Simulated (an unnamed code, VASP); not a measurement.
# AlGaAs2: VASP beside the unnamed code

```
CELL_PARAMETERS angstrom
-5.66739 5.66739 0.00000
-5.66733 0.00006 5.66852
-0.00006 5.66733 5.66852
ATOMIC_POSITIONS crystal
Al 0.00023 0.99977 0.99977
Al 0.50023 0.99977 0.99977
Al 0.00000 0.50072 0.99929
Al 0.50000 0.99929 0.50072
Ga 0.00001 0.99993 0.50006
Ga 0.50001 0.50006 0.99993
Ga 0.99984 0.50016 0.50016
Ga 0.49984 0.50016 0.50016
As 0.87490 0.87512 0.37489
As 0.37510 0.87512 0.37489
As 0.87502 0.37523 0.37473
As 0.87491 0.87517 0.87502
As 0.37502 0.37473 0.37523
As 0.37491 0.87502 0.87517
As 0.87510 0.37489 0.87512
As 0.37490 0.37489 0.87512
```

Alike in both runs: functional PBEsol; k mesh 4 × 4 × 4; occupations gaussian, width 0.02 eV; no spin polarisation.

The unnamed code relaxed the structure, and its values are those at the end. VASP's run is a single point on that final structure, the one shown.

|  | VASP | unnamed code |
| --- | --- | --- |
| version | VASP 6.6.1 | unnamed code |
| potentials or method | VASP PAW PBE potentials, release 64 (Al, Ga_d, As) | scalar-relativistic, plane waves, PAW |
| plane-wave cutoff (eV) | 500 | 420 |
| valence electrons in the cell | 104 | 184 |

The unnamed code gave:

| Quantity | Value |
| --- | --- |
| gap on the k mesh at the Fermi level (eV) | 0.90 |
| least direct gap on the mesh (eV) | 0.90 |
| pressure (GPa) | 0.0 |
| rms of the force components (eV/Å) | 0.001 |

Which values does VASP return?

gap on the k mesh at the Fermi level (eV): 0.90; least direct gap on the mesh (eV): 0.90; pressure (GPa): 0.2; rms of the force components (eV/Å): 0.003.

VASP's potentials were made for PBE, not for PBEsol. VASP's potentials hold 104 valence electrons a cell and the unnamed code's 184, so a difference there can come from the potentials and not from the codes.

Cost of the runs:

|  | VASP | unnamed code |
| --- | --- | --- |
| wall time | not given | 38 s |
| run on | 1 core | 4 threads |
| processor | virtual AMD Turin | Intel Xeon 6975P-C (Granite Rapids) |
| launch command | `mpirun -np 1 vasp_std > vasp.out` | `dft run input.yaml --threads 4 --pin off --max-ram 10240MiB --backend cpu --events-out ev --progress --plain --runs-dir out` |

Each time is that of a single run on a shared host, so it is rough. The unnamed code's time covers its whole relaxation, of 4 steps. The unnamed code was a development build. These times show the scale of the cost.
